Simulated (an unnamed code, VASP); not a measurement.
## Two plane-wave programs on MnS

File INCAR:

```
PREC = Accurate
ENCUT = 680
EDIFF = 1E-7
ISMEAR = -1
SIGMA = 0.05
LREAL = F
LASPH = T
NELM = 200
ALGO = Normal
ISIF = 3
LWAVE = F
LCHARG = F
ISPIN = 2
MAGMOM = 4 0
LORBIT = 11
LMAXMIX = 4
LDAU = T
LDAUTYPE = 2
LDAUL = 2 -1
LDAUU = 4.5 0
LDAUJ = 0 0
LDAUPRINT = 1
GGA = PE
IBRION = 2
NSW = 60
EDIFFG = -0.01
GGA_COMPAT = F
NELMIN = 4
```

KPOINTS

```
Automatic mesh
0
Gamma
  9 9 9
```

Contents of POSCAR:

```
MnS
1.0
    0.0000000000      2.6045000000      2.6045000000
    2.6045000000      0.0000000000      2.6045000000
    2.6045000000      2.6045000000      0.0000000000
Mn S
1 1
Direct
    0.0000000000      0.0000000000      0.0000000000
    0.5000000000      0.5000000000      0.5000000000
```

Contents of input.yaml:

```yaml
crystal:
  lattice:
    - [0.0, 2.6045, 2.6045]
    - [2.6045, 0.0, 2.6045]
    - [2.6045, 2.6045, 0.0]
  atoms:
    - { symbol: Mn, position: [0.0, 0.0, 0.0], spin: 4.0 }
    - { symbol: S, position: [0.5, 0.5, 0.5] }
hamiltonian:
  xc: pbe
  pseudopotentials: { kind: paw }
  hubbard: { sites: [{ species: Mn, l: d, u_eff: 4.5 }] }
magnetization:
  spin_polarized: true
kpoints:
  mp_grid: { grid: [9, 9, 9] }
scf:
  occupations: { method: fermi_dirac, width: 0.05 }
output:
  forces: true
  stress: true
relax:
  f_tol: 0.01
  max_steps: 40
  cell: { stress_tol: 0.05 }
```

Alike in both runs: task relaxation of cell and atoms; functional PBE; k mesh 9 × 9 × 9; occupations fermi-dirac, width 0.05 eV; collinear spin; Hubbard terms Mn d U = 4.5 eV.

```csv
,VASP,unnamed code
version,VASP 6.6.1,unnamed code
potentials or method,"VASP PAW PBE potentials, release 64 (Mn_sv, S)",unnamed-code PAW
plane-wave cutoff (eV),680,420
valence electrons in the cell,21,21
```

The unnamed code gave:

```
net moment per atom (μB)                                                      : 2.50
size of the moment on the site where the two differ most (μB)                 : 4.56
relaxed volume (Å³/atom)                                                      : 18.81
relaxed length of the cell vector where the two differ most in proportion (Å) : 3.761
```

Problem. What did VASP give for the same quantities?

Solution. net moment per atom (μB): 2.50; size of the moment on the site where the two differ most (μB): 4.49; relaxed volume (Å³/atom): 18.48; relaxed length of the cell vector where the two differ most in proportion (Å): 3.739.

Site moments also hang on the region over which each program counts them. The programs project onto different local orbitals, so the same U acts differently, and such runs can settle in different states.

Noted on the unnamed code's run: the magnetic or orbital state may not be the lowest; odd divisions of the mesh miss points on the zone boundary, where band edges often lie, so the gap on the mesh can be too wide; the plane-wave basis is chosen anew once the cell has moved, so the energies of steps on either side of that aren't comparable.

Time and hardware:

- unnamed code: 8.1 s of wall time on 2 threads of an Arm Neoverse V1, started by `dft run input.yaml --threads 2 --pin off --max-ram 5120MiB --backend cpu --events-out ev --progress --plain --runs-dir out`.

Each time is that of a single run on a shared host, so it is rough. The unnamed code's time covers its whole relaxation, of 5 steps. The unnamed code was a development build. These times show the scale of the cost.
